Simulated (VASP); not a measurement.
# AgBiTeSe in VASP: a series of runs

The runs below take AgBiTeSe through single point, with PBEsol.

Everything below comes from runs of VASP 6.6.1. Logs are shortened: lines on timing, memory, paths and dates and some standing lists are left out, and cuts for length are marked.

**1. The cell of the first run**

The structure is tetragonal, space group P4/mmm (No. 123). The conventional cell has a = 4.202 Å, b = 4.202 Å, c = 6.292 Å, α = 90.00°, β = 90.00°, γ = 90.00°. Ag (site symmetry 4/mmm) has 4 Te at 2.97 Å and 2 Se at 3.15 Å within 3.9 Å. Bi (site symmetry 4/mmm) has 4 Se at 2.97 Å and 2 Te at 3.15 Å within 3.9 Å. Within 3.9 Å of Te (site symmetry 4/mmm) lie 4 Ag at 2.97 Å and 2 Bi at 3.15 Å. Se (site symmetry 4/mmm) has 4 Bi at 2.97 Å and 2 Ag at 3.15 Å within 3.9 Å.

**2. Single point, PBEsol**

Contents of INCAR:

```
SYSTEM = AgBiTeSe
PREC = Accurate
ENCUT = 520
EDIFF = 1E-6
ISMEAR = -1
SIGMA = 0.05
LREAL = .False.
LASPH = .True.
NELM = 60
ALGO = Normal
ISIF = 2
LWAVE = .False.
LCHARG = .False.
GGA = PS
NBANDS = 27
```

Contents of KPOINTS:

```
Automatic mesh
0
Gamma
  6 6 4
  0 0 0
```

Contents of POSCAR:

```
AgBiTeSe
1.0
    4.2021930000      0.0000000000      0.0000000000
    0.0000000000      4.2021930000      0.0000000000
    0.0000000000      0.0000000000      6.2922500000
Ag Bi Te Se
1 1 1 1
Direct
    0.0000000000      0.0000000000      0.0000000000
    0.5000000000      0.5000000000      0.5000000000
    0.5000000000      0.5000000000      0.0000000000
    0.0000000000      0.0000000000      0.5000000000
```

Potentials or basis: VASP PAW PBE potentials, release 64 (Ag, Bi_d, Te, Se).

The run is started by

```console
cat potpaw_PBE.64/Ag/POTCAR potpaw_PBE.64/Bi_d/POTCAR potpaw_PBE.64/Te/POTCAR potpaw_PBE.64/Se/POTCAR > POTCAR
mpirun -np 1 vasp_std > vasp.out
```

OUTCAR:

```text
SYSTEM = AgBiTeSe
   PREC = Accurate
   ENCUT = 520
   EDIFF = 1E-6
   ISMEAR = -1
   LREAL = .False.
   LASPH = .True.
   NELM = 60
   ISIF = 2
   GGA = PS

 ion  position               nearest neighbor table
   1  0.000  0.000  0.000-   3 2.97   3 2.97   3 2.97   3 2.97   4 3.15   4 3.15
   2  0.500  0.500  0.500-   4 2.97   4 2.97   4 2.97   4 2.97   3 3.15   3 3.15
   3  0.500  0.500  0.000-   1 2.97   1 2.97   1 2.97   1 2.97   2 3.15   2 3.15
   4  0.000  0.000  0.500-   2 2.97   2 2.97   2 2.97   2 2.97   1 3.15   1 3.15

  LATTYP: Found a simple tetragonal cell.
 ALAT       =     4.2021930000
 C/A-ratio  =     1.4973729193

  Lattice vectors:

 A1 = (   4.2021930000,   0.0000000000,   0.0000000000)
 A2 = (   0.0000000000,   4.2021930000,   0.0000000000)
 A3 = (   0.0000000000,   0.0000000000,   6.2922500000)

Analysis of symmetry for initial positions (statically):
=====================================================================
 Subroutine PRICEL returns:
 Original cell was already a primitive cell.

 Routine SETGRP: Setting up the symmetry group for a
 simple tetragonal supercell.

 Subroutine GETGRP returns: Found 16 space group operations
 (whereof 16 operations were pure point group operations)
 out of a pool of 16 trial point group operations.

The static configuration has the point symmetry D_4h.

Analysis of symmetry for dynamics (positions and initial velocities):
=====================================================================
 Subroutine PRICEL returns:
 Original cell was already a primitive cell.

 Routine SETGRP: Setting up the symmetry group for a
 simple tetragonal supercell.

 Subroutine GETGRP returns: Found 16 space group operations
 (whereof 16 operations were pure point group operations)
 out of a pool of 16 trial point group operations.

The dynamic configuration has the point symmetry D_4h.

 Subroutine INISYM returns: Found 16 space group operations
 (whereof 16 operations are pure point group operations),
 and found     1 'primitive' translations

----------------------------------------------------------------------------------------

                                     Primitive cell

  volume of cell :     111.1112

  direct lattice vectors                    reciprocal lattice vectors
     4.202193000  0.000000000  0.000000000     0.237970983  0.000000000  0.000000000
     0.000000000  4.202193000  0.000000000     0.000000000  0.237970983  0.000000000
     0.000000000  0.000000000  6.292250000     0.000000000  0.000000000  0.158925663

  length of vectors
     4.202193000  4.202193000  6.292250000     0.237970983  0.237970983  0.158925663

  position of ions in fractional coordinates (direct lattice)
     0.000000000  0.000000000  0.000000000
     0.500000000  0.500000000  0.500000000
     0.500000000  0.500000000  0.000000000
     0.000000000  0.000000000  0.500000000

  ion indices of the primitive-cell ions
   primitive index   ion index
                 1           1
                 2           2
                 3           3
                 4           4

----------------------------------------------------------------------------------------

 KPOINTS: Automatic mesh

Automatic generation of k-mesh.
 Grid dimensions read from file:
 generate k-points for:    6    6    4

 Generating k-lattice:

  Cartesian coordinates                     Fractional coordinates (reciprocal lattice)
     0.039661831  0.000000000  0.000000000     0.166666667  0.000000000  0.000000000
     0.000000000  0.039661831  0.000000000     0.000000000  0.166666667  0.000000000
     0.000000000  0.000000000  0.039731416     0.000000000  0.000000000  0.250000000

  Length of vectors
     0.039661831  0.039661831  0.039731416

  Shift w.r.t. Gamma in fractional coordinates (k-lattice)
     0.000000000  0.000000000  0.000000000

 Subroutine IBZKPT returns following result:
 ===========================================

 Found     30 irreducible k-points:

 Following reciprocal coordinates:
            Coordinates               Weight
  0.000000  0.000000  0.000000      1.000000
  0.166667  0.000000  0.000000      4.000000
  0.333333  0.000000  0.000000      4.000000
  0.500000  0.000000  0.000000      2.000000
  0.166667  0.166667  0.000000      4.000000
  0.333333  0.166667  0.000000      8.000000
[... 16 lines left out ...]
  0.333333  0.000000  0.500000      4.000000
  0.500000  0.000000  0.500000      2.000000
 [... further k-points ...]
   k-points           NKPTS =     30   k-points in BZ     NKDIM =     30   number of bands    NBANDS=     27
   number of dos      NEDOS =    301   number of ions     NIONS =      4
   total plane-waves  NPLWV =  49152
   dimension x,y,z NGX =    32 NGY =   32 NGZ =   48
   dimension x,y,z NGXF=    64 NGYF=   64 NGZF=   96
   ions per type =               1   1   1   1
   NGX,Y,Z   is equivalent  to a cutoff of  12.66, 12.66, 12.68 a.u.
   NGXF,Y,Z  is equivalent  to a cutoff of  25.32, 25.32, 25.36 a.u.
 SYSTEM =  AgBiTeSe
   PREC   = accura    normal or accurate (medium, high low for compatibility)
   ISTART =      0    job   : 0-new  1-cont  2-samecut
   ICHARG =      2    charge: 1-file 2-atom 10-const
   ISPIN  =      1    spin polarized calculation?
   LNONCOLLINEAR =      F non collinear calculations
   LSORBIT =      F    spin-orbit coupling
   LASPH  =      T    aspherical Exc in radial PAW
   ENCUT  =  520.0 eV  38.22 Ry    6.18 a.u.   7.81  7.81 11.70*2*pi/ulx,y,z
   NELM   =     60;   NELMIN=  2; NELMDL= -5     # of ELM steps
   EDIFF  = 0.1E-05   stopping-criterion for ELM
   LREAL  =      F    real-space projection
   EDIFFG = 0.1E-04   stopping-criterion for IOM
   NSW    =      0    number of steps for IOM
   IBRION =     -1    ionic relax: 0-MD 1-quasi-New 2-CG
   NFREE  =      0    steps in history (QN), initial steepest desc. (CG)
   ISIF   =      2    stress and relaxation
   ISYM   =      2    0-nonsym 1-usesym 2-fastsym
   POTIM  = 0.5000    time-step for ionic-motion
   TEBEG  =    0.0;   TEEND  =   0.0 temperature during run
   PSTRESS=    0.0 pullay stress
   NELECT =      38.0000    total number of electrons
   NUPDOWN=      -1.0000    fix difference up-down
   EMIN   =  10.00;   EMAX   =-10.00  energy-range for DOS
   EFERMI =   0.00;   METHOD = LEGACY
   ISMEAR =    -1;   SIGMA  =   0.05  broadening in eV -4-tet -1-fermi 0-gaus
   EFERMI_NEDOS =   21; number of points for ismear=-14 and -15
   IALGO  =     38    algorithm
   IMIX   =      4    mixing-type and parameters
     AMIX     =   0.40;   BMIX     =  1.00
     AMIX_MAG =   1.60;   BMIX_MAG =  1.00
  volume/ion in A,a.u.               =      27.78       187.45
  Fermi-wavevector in a.u.,A,eV,Ry     =   1.144854  2.163460 17.833024  1.310690
  Thomas-Fermi vector in A             =   2.281544
   LORBIT       =      0    0 simple, 1 ext, 2 COOP (PROOUT), +10 PAW based schemes
   GGA     = PS    functional components
   LHFCALC =     F    Hartree Fock is set to
   AEXX    =    0.0000 exact exchange contribution
   IVDW    =     0    specifies the selected vdW correction
   LEPSILON=     F    determine dielectric tensor
   LRPA    =     F    only Hartree local field effects (RPA)
 non-spin polarized calculation
  energy-cutoff  :      520.00
  volume of cell :      111.11
 maximum number of plane-waves:      3024
 NGX is ok and might be reduce to    32
   NGX = 15   NGY = 15   NGZ = 23

 number of electron      38.0000007 magnetization

 Free energy of the ion-electron system (eV)
  ---------------------------------------------------
  ext. energy  EPLUGINS =         0.00000000
  ---------------------------------------------------
  free energy    TOTEN  =       -15.43170277 eV

  energy without entropy =      -15.42424137  energy(sigma->0) =      -15.42797207

 E-fermi :   5.7128     XC(G=0):  -9.9731

 val. band max:        5.6189262821   @ k =   0.5000   0.0000   0.5000
 cond. band min:       5.7881239089   @ k =   0.3333   0.0000   0.0000
 fundamental gap:      0.1691976269
 Fermi energy:         5.7127859054

 k-point     1 :       0.0000    0.0000    0.0000
  band No.  band energies     occupation
      1     -17.6505      2.00000
      2     -17.6370      2.00000
      3     -17.5962      2.00000
      4     -17.5779      2.00000
      5     -17.5779      2.00000
      6      -8.5418      2.00000
[... 19 lines left out ...]
     26      12.4317      0.00000
     27      12.7162      0.00000

 k-point     2 :       0.1667    0.0000    0.0000
  band No.  band energies     occupation
      1     -17.6466      2.00000
      2     -17.6400      2.00000
      3     -17.5932      2.00000
      4     -17.5794      2.00000
      5     -17.5778      2.00000
      6      -8.3612      2.00000
[... 19 lines left out ...]
     26      12.5890      0.00000
     27      12.9637      0.00000

 k-point     3 :       0.3333    0.0000    0.0000
  band No.  band energies     occupation
      1     -17.6459      2.00000
      2     -17.6397      2.00000
      3     -17.5864      2.00000
      4     -17.5824      2.00000
      5     -17.5775      2.00000
      6      -7.8586      2.00000
[... 19 lines left out ...]
     26      12.3969      0.00000
     27      12.9039      0.00000

 k-point     4 :       0.5000    0.0000    0.0000
  band No.  band energies     occupation
      1     -17.6489      2.00000
      2     -17.6366      2.00000
      3     -17.5838      2.00000
      4     -17.5826      2.00000
      5     -17.5774      2.00000
      6      -7.3882      2.00000
[... 19 lines left out ...]
     26      11.5200      0.00000
     27      13.3831      0.00000

 k-point     5 :       0.1667    0.1667    0.0000
  band No.  band energies     occupation
      1     -17.6435      2.00000
      2     -17.6424      2.00000
      3     -17.5907      2.00000
      4     -17.5793      2.00000
      5     -17.5792      2.00000
      6      -8.1866      2.00000
[... 19 lines left out ...]
     26      12.2418      0.00000
     27      12.2593      0.00000

 k-point     6 :       0.3333    0.1667    0.0000
  band No.  band energies     occupation
      1     -17.6505      2.00000
      2     -17.6348      2.00000
      3     -17.5848      2.00000
      4     -17.5821      2.00000
      5     -17.5789      2.00000
      6      -7.7098      2.00000
[... 444 lines left out ...]
      1     -17.6505      2.00000
      2     -17.6370      2.00000
      3     -17.5958      2.00000
      4     -17.5781      2.00000
      5     -17.5781      2.00000
      6      -8.4488      2.00000
[... 19 lines left out ...]
     26      11.4991      0.00000
     27      13.6973      0.00000

 k-point    22 :       0.1667    0.0000    0.5000
  band No.  band energies     occupation
      1     -17.6466      2.00000
      2     -17.6400      2.00000
      3     -17.5928      2.00000
      4     -17.5796      2.00000
      5     -17.5779      2.00000
      6      -8.2711      2.00000
[... 19 lines left out ...]
     26      11.8032      0.00000
     27      13.1661      0.00000

 k-point    23 :       0.3333    0.0000    0.5000
  band No.  band energies     occupation
      1     -17.6459      2.00000
      2     -17.6397      2.00000
      3     -17.5860      2.00000
      4     -17.5825      2.00000
      5     -17.5777      2.00000
      6      -7.7848      2.00000
[... 19 lines left out ...]
     26      12.2251      0.00000
     27      12.2942      0.00000

 k-point    24 :       0.5000    0.0000    0.5000
  band No.  band energies     occupation
      1     -17.6489      2.00000
      2     -17.6366      2.00000
      3     -17.5840      2.00000
      4     -17.5821      2.00000
      5     -17.5775      2.00000
      6      -7.3665      2.00000
[... 19 lines left out ...]
     26      11.8428      0.00000
     27      14.4601      0.00000

 [... further k-points ...]
[... 5 lines left out ...]
  --------------------------------------------------------------------------------------
  -------------------------------------------------------------------------------------
  Total       -2.8533489     -2.8533489     -1.1027444      0.0000000      0.0000000      0.0000000
  in kB      -41.1440945    -41.1440945    -15.9011119      0.0000000      0.0000000      0.0000000
  external PRESSURE =     -32.7297670 kB  Pullay stress =       0.0000000 kB

 VOLUME and BASIS-vectors are now :
 -----------------------------------------------------------------------------
  energy-cutoff  :      520.00
  volume of cell :      111.11
      direct lattice vectors                 reciprocal lattice vectors
     4.202193000  0.000000000  0.000000000     0.237970983  0.000000000  0.000000000
     0.000000000  4.202193000  0.000000000     0.000000000  0.237970983  0.000000000
     0.000000000  0.000000000  6.292250000     0.000000000  0.000000000  0.158925663

 POSITION                                       TOTAL-FORCE (eV/Angst)
 -----------------------------------------------------------------------------------
      0.00000      0.00000      0.00000         0.000000      0.000000      0.000000
      2.10110      2.10110      3.14613         0.000000      0.000000      0.000000
      2.10110      2.10110      0.00000         0.000000      0.000000      0.000000
      0.00000      0.00000      3.14613         0.000000      0.000000      0.000000
 -----------------------------------------------------------------------------------
    total drift:                                0.000000      0.000000     -0.000000

  FREE ENERGIE OF THE ION-ELECTRON SYSTEM (eV)
  ---------------------------------------------------
  free  energy   TOTEN  =       -15.4317027734 eV

  energy  without entropy=      -15.4242413717  energy(sigma->0) =      -15.42797207
```

Run time: 34 s. Hardware: 1 thread of AMD EPYC 9R45 (Zen 5), shared host; peak memory 0.24 GiB.

Results:

```
Free energy            : -15.4317 eV
Pressure               : -3.3 GPa
Band gap on the k mesh : zero (band 19 reaches 5.97 eV, above the bottom of band 20 at 5.35 eV)
```

Levels at points of the mesh, in eV from the Fermi level:
```
           k point  band 16  band 17  band 18  band 19  band 20  band 21  band 22  band 23
(0.00, 0.00, 0.00)    -3.46    -1.32    -0.99    -0.99     0.96     3.53     3.78     3.78
(0.50, 0.00, 0.00)    -2.73    -2.11    -1.42    -0.43    -0.36     1.41     4.04     4.38
(0.50, 0.50, 0.00)    -3.21    -2.82    -2.82    -2.33     0.13     3.75     3.75     4.60
(0.00, 0.00, 0.50)    -2.13    -1.68    -1.21    -1.21     0.13     3.11     3.56     3.56
(0.50, 0.00, 0.50)    -1.67    -0.78    -0.41    -0.39    -0.31    -0.09     0.85     3.66
(0.50, 0.50, 0.50)    -3.24    -3.24    -2.32    -0.76     0.29     2.12     4.50     4.50
```

Caveat: the PAW data sets were made with another functional, which shifts forces and pressure a little; spin-orbit coupling is left out, which moves the levels of the heavy elements.

**3. Single point, PBEsol**

Contents of INCAR:

```
ALGO = Normal
EDIFF = 1E-6
ENCUT = 520
GGA = PS
ISIF = 2
ISMEAR = -1
LASPH = T
LCHARG = T
LELF = T
LREAL = F
LVHAR = T
LWAVE = F
NBANDS = 27
NELM = 80
PREC = Accurate
SIGMA = 0.05
```

Contents of KPOINTS:

```
k-points
0
Gamma
  6 6 4
```

Contents of POSCAR:

```
AgBiTeSe
1.0
    4.2021930000     -0.0210109650     -0.0210109650
   -0.0210109650      4.2021930000     -0.0210109650
   -0.0314612500     -0.0314612500      6.2922500000
Ag Bi Te Se
1 1 1 1
Direct
    0.0000000000      0.0000000000      0.0000000000
    0.5000000000      0.5000000000      0.5000000000
    0.5000000000      0.5000000000      0.0000000000
    0.0000000000      0.0000000000      0.5000000000
```

Potentials or basis: VASP PAW PBE potentials, release 64 (Ag, Bi_d, Te, Se).

The run is started by

```console
cat potpaw_PBE.64/Ag/POTCAR potpaw_PBE.64/Bi_d/POTCAR potpaw_PBE.64/Te/POTCAR potpaw_PBE.64/Se/POTCAR > POTCAR
mpirun -np 1 vasp_std > vasp.out
```

It took 40 s on 1 thread of Intel Xeon 6975P-C (Granite Rapids), shared host; peak memory 0.32 GiB.

Results (log left out):

- Free energy: -15.4293 eV
- Pressure: -3.3 GPa
- Band gap on the k mesh: zero (band 19 reaches 5.97 eV, above the bottom of band 20 at 5.37 eV)

Stress tensor (GPa, compression positive):
```
-4.10  0.49  0.13
 0.49 -4.10  0.13
 0.13  0.13 -1.59
```

Levels at points of the mesh, in eV from the Fermi level:
| k point | band 15 | band 16 | band 17 | band 18 | band 19 | band 20 | band 21 | band 22 | band 23 | band 24 |
| --- | --- | --- | --- | --- | --- | --- | --- | --- | --- | --- |
| (0.00, 0.00, 0.00) | -3.58 | -3.46 | -1.32 | -1.01 | -0.95 | 0.96 | 3.53 | 3.65 | 3.91 | 4.08 |
| (0.50, 0.00, 0.00) | -2.82 | -2.73 | -2.11 | -1.42 | -0.45 | -0.34 | 1.41 | 4.04 | 4.38 | 4.98 |
| (0.50, 0.50, 0.00) | -3.50 | -3.21 | -2.82 | -2.82 | -2.32 | 0.13 | 3.73 | 3.78 | 4.60 | 4.90 |
| (0.00, 0.00, 0.50) | -3.16 | -2.13 | -1.68 | -1.24 | -1.17 | 0.13 | 3.11 | 3.44 | 3.65 | 3.70 |
| (0.50, 0.00, 0.50) | -1.98 | -1.67 | -0.78 | -0.41 | -0.39 | -0.30 | -0.09 | 0.85 | 3.66 | 3.80 |
| (0.50, 0.50, 0.50) | -3.30 | -3.24 | -3.23 | -2.31 | -0.76 | 0.29 | 2.12 | 4.44 | 4.57 | 5.18 |

Caveat: the PAW data sets were made with another functional, which shifts forces and pressure a little; spin-orbit coupling is left out, which moves the levels of the heavy elements.

**4. Single point, PBEsol**

Contents of INCAR:

```
  PREC = Accurate
  ENCUT = 520
  EDIFF = 1E-6
  ISMEAR = -1
  SIGMA = 0.05
  LREAL = False
  LASPH = True
  NELM = 80
  ALGO = Normal
  ISIF = 2
  LWAVE = False
  LCHARG = True
  GGA = PS
  LELF = True
  LVHAR = True
  NBANDS = 27
```

Contents of KPOINTS:

```
regular mesh
0
Gamma
  6 6 4
```

Contents of POSCAR:

```
AgBiTeSe
1.0
    4.2021930000     -0.0140073100     -0.0140073100
   -0.0140073100      4.2021930000     -0.0140073100
   -0.0209741667     -0.0209741667      6.2922500000
Ag Bi Te Se
1 1 1 1
Direct
    0.0000000000      0.0000000000      0.0000000000
    0.5000000000      0.5000000000      0.5000000000
    0.5000000000      0.5000000000      0.0000000000
    0.0000000000      0.0000000000      0.5000000000
```

The run is started by

```console
cat potpaw_PBE.64/Ag/POTCAR potpaw_PBE.64/Bi_d/POTCAR potpaw_PBE.64/Te/POTCAR potpaw_PBE.64/Se/POTCAR > POTCAR
mpirun -np 1 vasp_std > vasp.out
```

Run time: 40 s. Hardware: 1 thread of Intel Xeon 6975P-C (Granite Rapids), shared host; peak memory 0.32 GiB.

Results (log left out):

```yaml
Free_energy: -15.4306 eV
Pressure: -3.3 GPa
Band_gap_on_the_k_mesh: zero (band 19 reaches 5.97 eV, above the bottom of band 20 at 5.36 eV)
```

Stress tensor (GPa, compression positive):
```
-4.11  0.33  0.08
 0.33 -4.11  0.08
 0.08  0.08 -1.59
```

Levels at points of the mesh, in eV from the Fermi level:
```csv
k point,band 16,band 17,band 18,band 19,band 20,band 21,band 22,band 23
"(0.00, 0.00, 0.00)",-3.46,-1.32,-1.00,-0.96,0.96,3.53,3.70,3.87
"(0.50, 0.00, 0.00)",-2.73,-2.11,-1.42,-0.44,-0.35,1.41,4.04,4.38
"(0.50, 0.50, 0.00)",-3.21,-2.82,-2.82,-2.33,0.13,3.73,3.77,4.60
"(0.00, 0.00, 0.50)",-2.13,-1.68,-1.23,-1.18,0.13,3.11,3.48,3.65
"(0.50, 0.00, 0.50)",-1.67,-0.78,-0.41,-0.39,-0.31,-0.09,0.85,3.66
"(0.50, 0.50, 0.50)",-3.24,-3.23,-2.32,-0.76,0.29,2.12,4.46,4.55
```

Caveat: the PAW data sets were made with another functional, which shifts forces and pressure a little; spin-orbit coupling is left out, which moves the levels of the heavy elements.

**5. Overview**

| cell | gap on the mesh (eV) | pressure (GPa) |
| --- | --- | --- |
| a = 4.202, b = 4.202, c = 6.292 Å, 4 atoms | none | -3.3 |
| a = 4.202, b = 4.202, c = 6.292 Å, angles 90.6°, 4 atoms | none | -3.3 |
| a = 4.202, b = 4.202, c = 6.292 Å, angles 90.4°, 4 atoms | none | -3.3 |

Alike in all rows: task single point; level PBEsol; potentials or basis VASP PAW PBE potentials, release 64 (Ag, Bi_d, Te, Se); no spin polarisation; k mesh 6 × 6 × 4; cutoff (eV) 520; smearing fermi-dirac 0.05 eV.

Caveats: the PAW data sets were made with another functional, which shifts forces and pressure a little; spin-orbit coupling is left out, which moves the levels of the heavy elements.

Total energies depend on the potentials used, so only differences within one code and one set of settings carry meaning.
